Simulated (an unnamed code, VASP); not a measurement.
# Two plane-wave programs on GaN

```
CELL_PARAMETERS angstrom
2.25350 -2.25350 0.00000
2.25350 0.00000 -2.25350
13.14557 6.94822 6.94822
ATOMIC_POSITIONS crystal
Ga 0.60940 0.60940 0.06247
Ga 0.17882 0.17882 0.89580
Ga 0.12329 0.12329 0.22913
Ga 0.15105 0.15105 0.56247
Ga 0.63717 0.63717 0.39580
Ga 0.66494 0.66494 0.72913
N 0.26564 0.26564 0.43747
N 0.75176 0.75176 0.27080
N 0.77952 0.77952 0.60413
N 0.80729 0.80729 0.93747
N 0.29341 0.29341 0.77080
N 0.23787 0.23787 0.10413
```

Alike in both runs: task single point; functional PBE; k mesh 10 × 10 × 2; occupations gaussian, width 0.05 eV; no spin polarisation.

|  | VASP | unnamed code |
| --- | --- | --- |
| version | VASP 6.6.1 | unnamed code |
| potentials or method | VASP PAW PBE potentials, release 64 (Ga_d, N), cutoff 520 eV | scalar-relativistic, plane waves, PAW |
| valence electrons in the cell | 108 | 108 |

The unnamed code gave:

- gap on the k mesh at the Fermi level (eV): 1.61
- least direct gap on the mesh (eV): 1.61
- pressure (GPa): 4.7
- traceless stress, the component that is largest in VASP (GPa): -1.69
- rms of the force components (eV/Å): 0.168

What did VASP give for the same quantities?

gap on the k mesh at the Fermi level (eV): 1.62; least direct gap on the mesh (eV): 1.62; pressure (GPa): 4.8; traceless stress, the component that is largest in VASP (GPa): -1.70; rms of the force components (eV/Å): 0.167.

Atom by atom the forces differ by 0.002 eV/Å (rms over components). The functional is the same, so the differences come from potentials, cutoffs and numerics.

Run times:

|  | VASP | unnamed code |
| --- | --- | --- |
| wall time | not given | 7 s |
| run on | 1 core | 2 threads |
| processor | Intel Xeon Platinum 8488C (Sapphire Rapids) | AMD EPYC 9R45 (Zen 5) |
| launch command | `mpirun -np 1 vasp_std > vasp.out` | `dft run input.yaml --threads 2 --pin off --max-ram 5120MiB --backend cpu --events-out ev --progress --plain --runs-dir out` |

Each run was timed once on a host shared with other jobs, which can slow it. A run may also have computed things that aren't shown. The unnamed code was a development build. These times show the scale of the cost.
